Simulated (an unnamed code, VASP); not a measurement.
## BiB2As: VASP beside the unnamed code

File POSCAR:

```
BiB2As
1.0
    1.8534031738      1.0700628213      6.0796896162
   -1.8534031738      1.0700628213      6.0796896162
    0.0000000000     -2.1401256426      6.0796896162
As Bi B
1 1 2
Direct
    0.0019147744      0.0019147744      0.0019147744
    0.4992215509      0.4992215509      0.4992215509
    0.6326636108      0.6326636108      0.6326636108
    0.1162000639      0.1162000639      0.1162000639
```

File INCAR.step1:

```
SYSTEM = BiB2As
PREC = Accurate
ENCUT = 550
ISMEAR = 0
SIGMA = 0.01
LREAL = .FALSE.
LASPH = .TRUE.
NELM = 120
NBANDS = 21
GGA = PE
ALGO = Normal
EDIFF = 1E-5
LWAVE = .TRUE.
LCHARG = .FALSE.
GGA_COMPAT = .FALSE.
```

INCAR.step2

```
SYSTEM = BiB2As
PREC = Accurate
ENCUT = 550
EDIFF = 1E-6
ISMEAR = 0
SIGMA = 0.01
LREAL = .FALSE.
LASPH = .TRUE.
NELM = 120
ALGO = Normal
ISIF = 2
LWAVE = .FALSE.
LCHARG = .FALSE.
METAGGA = R2SCAN
LMIXTAU = .TRUE.
NBANDS = 21
ISTART = 1
GGA_COMPAT = .FALSE.
```

File KPOINTS:

```
regular mesh
0
G
  6 6 6
  0 0 0
```

Input for the unnamed code:

```yaml
crystal:
  lattice:
    - [1.8534031738, 1.0700628213, 6.0796896162]
    - [-1.8534031738, 1.0700628213, 6.0796896162]
    - [0.0, -2.1401256426, 6.0796896162]
  atoms:
    - { symbol: As, position: [0.0019147744, 0.0019147744, 0.0019147744] }
    - { symbol: Bi, position: [0.4992215509, 0.4992215509, 0.4992215509] }
    - { symbol: B, position: [0.6326636108, 0.6326636108, 0.6326636108] }
    - { symbol: B, position: [0.1162000639, 0.1162000639, 0.1162000639] }
kpoints:
  mp_grid: { grid: [6, 6, 6] }
hamiltonian:
  xc: r2scan
scf:
  occupations: { method: fixed }
  n_extra_bands: 5
output:
  forces: true
  stress: true
  eigenvalues: true
```

Alike in both runs: task single point; functional r2SCAN; k mesh 6 × 6 × 6; no spin polarisation.

```csv
,VASP,unnamed code
version,VASP 6.6.1,unnamed code
potentials or method,"VASP PAW PBE potentials, release 64 (As, Bi_d, B)","plane waves, PAW"
plane-wave cutoff (eV),550,500
occupations,"gaussian, width 0.01 eV",fixed
valence electrons in the cell,26,36
```

VASP gave:

```
gap on the k mesh at the Fermi level (eV)                     : 0.32
pressure (GPa)                                                : -5.5
traceless stress, the component that is largest in VASP (GPa) : -0.27
rms of the force components (eV/Å)                            : 0.066
```

Q: Estimate the unnamed code's values.

A: gap on the k mesh at the Fermi level (eV): 0.31; pressure (GPa): -5.4; traceless stress, the component that is largest in VASP (GPa): -0.26; rms of the force components (eV/Å): 0.065.

VASP's potentials were made for PBE, not for r2SCAN. Atom by atom the forces differ by 0.004 eV/Å (rms over components). VASP's potentials hold 26 valence electrons a cell and the unnamed code's 36, so a difference there can come from the potentials and not from the codes.

Spin-orbit coupling is off throughout.

Cost of the runs:

|  | VASP | unnamed code |
| --- | --- | --- |
| wall time | not given | 6 s |
| run on | 1 core | 2 threads |
| processor | Intel Xeon 8481C | Arm Neoverse V2 |
| launch command | `mpirun -np 1 vasp_std > vasp.out` | `dft run input.yaml --threads 2 --pin off --max-ram 2764MiB --backend cpu --events-out ev --progress --plain --runs-dir out` |

Each time is that of a single run on a host shared with other jobs, which can slow it. A run may also have computed things that aren't shown. The unnamed code was a development build.
